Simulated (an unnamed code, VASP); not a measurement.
**Two plane-wave programs on MgF2**

```xyz
12
Lattice="5.0139 0.0000 0.0000 0.0000 5.0139 0.0000 0.0000 0.0000 5.0139" Properties=species:S:1:pos:R:3 pbc="T T T"
Mg    0.0000    0.0000    0.0000
Mg    2.5070    0.0000    2.5070
Mg    2.5070    2.5070    0.0000
Mg    0.0000    2.5070    2.5070
F     1.7042    1.7042    1.7042
F     0.8028    3.3097    4.2112
F     4.2112    0.8028    3.3097
F     3.3097    4.2112    0.8028
F     3.3097    3.3097    3.3097
F     4.2112    1.7042    0.8028
F     0.8028    4.2112    1.7042
F     1.7042    0.8028    4.2112
```

Alike in both runs: functional PBE; k mesh 4 × 4 × 4; occupations gaussian, width 0.1 eV; no spin polarisation.

The unnamed code relaxed the structure, and its values are those at the end. VASP's run is a single point on that final structure, the one shown.

|  | VASP | unnamed code |
| --- | --- | --- |
| version | VASP 6.6.1 | unnamed code |
| potentials or method | VASP PAW PBE potentials, release 64 (Mg, F), cutoff 600 eV | scalar-relativistic, plane waves, PAW |
| valence electrons in the cell | 64 | 96 |

The unnamed code gave:

| Item | Value |
| --- | --- |
| gap on the k mesh at the Fermi level (eV) | 6.73 |
| least direct gap on the mesh (eV) | 6.73 |
| pressure (GPa) | 0.1 |

Task: Which values does VASP return?

Result: gap on the k mesh at the Fermi level (eV): 6.68; least direct gap on the mesh (eV): 6.68; pressure (GPa): -1.1.

VASP's potentials hold 64 valence electrons a cell and the unnamed code's 96, so a difference there can come from the potentials and not from the codes.

Cost of the runs:

- unnamed code: 40 s of wall time on 1 thread of an Arm Neoverse V1, started by `dft run input.yaml --threads 1 --pin off --max-ram 2560MiB --backend cpu --events-out ev --progress --plain --runs-dir out`.

Each time is that of a single run on a shared host, so it is rough. The unnamed code's time covers its whole relaxation, of 8 steps. The unnamed code was a development build. These times show the scale of the cost.
